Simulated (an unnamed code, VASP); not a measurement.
## K3Br in VASP and in the unnamed code

```xyz
4
Lattice="5.1479 0.0000 0.0000 0.0000 5.1479 0.0000 0.0000 0.0000 5.1479" Properties=species:S:1:pos:R:3 pbc="T T T"
K     0.0000    2.5739    2.5739
K     2.5739    0.0000    2.5739
K     2.5739    2.5739    0.0000
Br    0.0000    0.0000    0.0000
```

Alike in both runs: task relaxation of cell and atoms; functional r2SCAN; k mesh 4 × 4 × 4; occupations gaussian, width 0.1 eV; no spin polarisation.

|  | VASP | unnamed code |
| --- | --- | --- |
| version | VASP 6.6.1 | unnamed code |
| potentials or method | VASP PAW PBE potentials, release 64 (K_sv, Br), cutoff 600 eV | scalar-relativistic, plane waves, PAW |
| valence electrons in the cell | 34 | 34 |

VASP gave:

* gap on the k mesh at the Fermi level, each at its own relaxed structure (eV): none
* relaxed volume (Å³/atom): 51.09
* relaxed cell length with the largest relative difference (Å): 5.890

**Question.** Estimate the unnamed code's values.

**Answer.** gap on the k mesh at the Fermi level, each at its own relaxed structure (eV): none; relaxed volume (Å³/atom): 49.21; relaxed cell length with the largest relative difference (Å): 5.817.

VASP's potentials were made for PBE, not for r2SCAN. A gap of «none» marks a metal or a gap that the smearing closes.

Noted on VASP's run: the volume moved by over 15 %.

Cost of the runs:

- unnamed code: 36 s of wall time on 1 thread of an Arm Neoverse V1, started by `dft run input.yaml --threads 1 --pin off --max-ram 2560MiB --backend cpu --events-out ev --progress --plain --runs-dir out`.

Each time is that of a single run on a shared host, so it is rough. The unnamed code's time covers its whole relaxation, of 5 steps. The unnamed code was a development build. These times show the scale of the cost.
